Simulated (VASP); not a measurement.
Write the native input for VASP 6.6.1 that does the following.

- Task: single point
- Functional: PBE
- Potentials or basis: VASP PAW PBE potentials, release 64 (Hf_pv, B)
- Cutoff: 420 eV
- k mesh: 12 × 12 × 3
- Occupations: gaussian, width 0.1 eV
- Spin: no spin polarisation
- Dipole correction: yes
- Further INCAR settings: ALGO = Normal; EDIFF = 1e-06; NBANDS = 36; NELMDL = -8

The structure of HfB lies in POSCAR:

```
HfB
1.0
    3.4180103421      0.0000000000      0.0000000000
   -1.7090051710      2.9600837866      0.0000000000
    0.0000000000      0.0000000000     24.7677781526
Hf B
4 4
Direct
    0.3333333333      0.6666666667      0.3028127898
    0.0000000000      0.0000000000      0.4154911956
    0.6666666667      0.3333333333      0.5281696015
    0.3333333333      0.6666666667      0.6408480073
    0.6666666667      0.3333333333      0.3591519927
    0.3333333333      0.6666666667      0.4718303985
    0.0000000000      0.0000000000      0.5845088044
    0.6666666667      0.3333333333      0.6971872102
```

One way to write it, as run:

INCAR

```
PREC     = Accurate       # precision mode
ENCUT    = 420            # plane-wave cutoff, eV
EDIFF    = 1E-6           # SCF threshold, eV
ISMEAR   = 0              # smearing method
SIGMA    = 0.1            # smearing width, eV
LREAL    = False          # projectors in reciprocal space
LASPH    = True           # aspherical terms in the spheres
NELM     = 120            # most SCF steps
ALGO     = Normal         # electronic algorithm
ISIF     = 2              # what is computed and relaxed
LWAVE    = False          # write WAVECAR
LCHARG   = False          # write CHGCAR
LDIPOL   = True         
IDIPOL   = 3            
DIPOL    = 0.5 0.5 0.500
GGA      = PE             # functional
NBANDS   = 36             # bands
GGA_COMPAT= False        
NELMDL   = -8
```

KPOINTS

```
Automatic mesh
0
Gamma
  12 12 3
```

Potentials or basis: VASP PAW PBE potentials, release 64 (Hf_pv, B).

The run is started by

```bash
$ cat potpaw_PBE.64/Hf_pv/POTCAR potpaw_PBE.64/B/POTCAR > POTCAR
$ mpirun -np 1 vasp_std > vasp.out
```

It gave:

```json
{
 "Largest force": "1.692 eV/Å",
 "Band gap on the k mesh": "zero (bands 26 and 27 overlap by 0.63 eV)"
}
```

Caveat: spin-orbit coupling is left out, which moves the levels of the heavy elements.

Run time: 18 min on 1 thread of Intel Xeon 8259CL, on a shared host, peak memory 0.44 GiB.
